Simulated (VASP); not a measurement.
Set up this calculation in VASP 6.6.1, as the native input.

```yaml
Task: single point
Functional: PBE
Potentials_or_basis: VASP PAW PBE potentials, release 64 (Au, Br)
Cutoff: 500 eV
k_mesh: 4 × 4 × 6
Occupations: gaussian, width 0.1 eV
Spin: no spin polarisation
Dipole_correction: no
Further_INCAR_settings: ALGO = Normal; EDIFF = 1e-06; NBANDS = 22
```

The structure of Au2Br lies in POSCAR:

```
Au2Br
1.0
    3.9445451169      0.0000000000      0.0000000000
    0.0000000000      3.9445451169      0.0000000000
    0.0000000000      0.0000000000      4.6165566548
Au Br
2 1
Direct
    0.0000000000      0.5000000000      0.0000000000
    0.5000000000      0.0000000000      0.0000000000
    0.5000000000      0.5000000000      0.5000000000
```

This cell differs from its parent crystal: atoms taken out.

These files were run (other wordings do the same):

INCAR

```
ALGO = Normal
EDIFF = 1E-6
ENCUT = 500
GGA = PE
GGA_COMPAT = F
ISIF = 2
ISMEAR = 0
LASPH = T
LCHARG = F
LREAL = F
LWAVE = F
NBANDS = 22
NELM = 120
PREC = Accurate
SIGMA = 0.1
```

KPOINTS

```
k-points
0
Gamma
  4 4 6
```

Potentials or basis: VASP PAW PBE potentials, release 64 (Au, Br).

Launch:

```bash
$ cat potpaw_PBE.64/Au/POTCAR potpaw_PBE.64/Br/POTCAR > POTCAR
$ mpirun -np 1 vasp_std > vasp.out
```

Results of the run:

```yaml
Pressure: -0.1 GPa
Band_gap_on_the_k_mesh: zero (an odd number of electrons rules out a gap without spin polarisation)
```

Caveat: the k points lie up to 0.40 Å⁻¹ apart, too coarse for converged energies and pressures of a metal; the cell differs from its parent crystal (atoms taken out); spin-orbit coupling is left out, which moves the levels of the heavy elements.

Wall time 25 s on 1 thread of Intel Xeon 8481C, on a shared host, peak memory 0.19 GiB.
